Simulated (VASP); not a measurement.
Runs of VASP 6.6.1 on Ir. The structure is that of space group Fm-3m (No. 225), or close to it. The cells are those of the table. 

```tsv
task	cell	cutoff (eV)	gap on the mesh (eV)	pressure (GPa)
single point	a = 2.701, b = 2.701, c = 2.715 Å, angles 59.8, 59.8, 60.3°, 1 atom	500	none	(b)
electric field gradients	a = 2.701 Å, angles 60.7°, 1 atom	400	none	-1.5
electric field gradients	a = 2.688, b = 2.688, c = 2.661 Å, angles 60.3, 60.3, 59.3°, 1 atom	400	none	15.5
single point	a = 2.701, b = 2.701, c = 2.688 Å, angles 60.2, 60.2, 59.7°, 1 atom	500	none	(a)
single point	a = 2.728, b = 2.728, c = 2.742 Å, angles 59.8, 59.8, 60.3°, 1 atom	500	none	-8.9
```

Alike in all rows: level PBEsol; potentials or basis VASP PAW PBE potentials, release 64 (Ir); no spin polarisation; k mesh 18 × 18 × 18; smearing fermi-dirac 0.05 eV.

Problem. Estimate the missing entries.

Solution. (a) 6.3; (b) 2.2.

Caveats: the PAW data sets were made with another functional, which shifts forces and pressure a little; spin-orbit coupling is left out, which moves the levels of the heavy elements; the stress differs along the axes, from 9 to 18 GPa (at least some runs); the cell stands under pressure (at least some runs); the cell stands under tension (at least some runs).

A k mesh can miss the band edges, and the runs leave out spin-orbit coupling on Ir.

A gap of «none» marks levels without a gap at the run's occupations.

Cost: 5 timed runs behind this took 23 to 39 s of wall time each (median 27 s), on one MPI rank of Intel Xeon (Emerald Rapids) or Intel Xeon 8481C. Launch command: `mpirun -np 1 vasp_std > vasp.out`. The hosts were shared, so the times are rough.
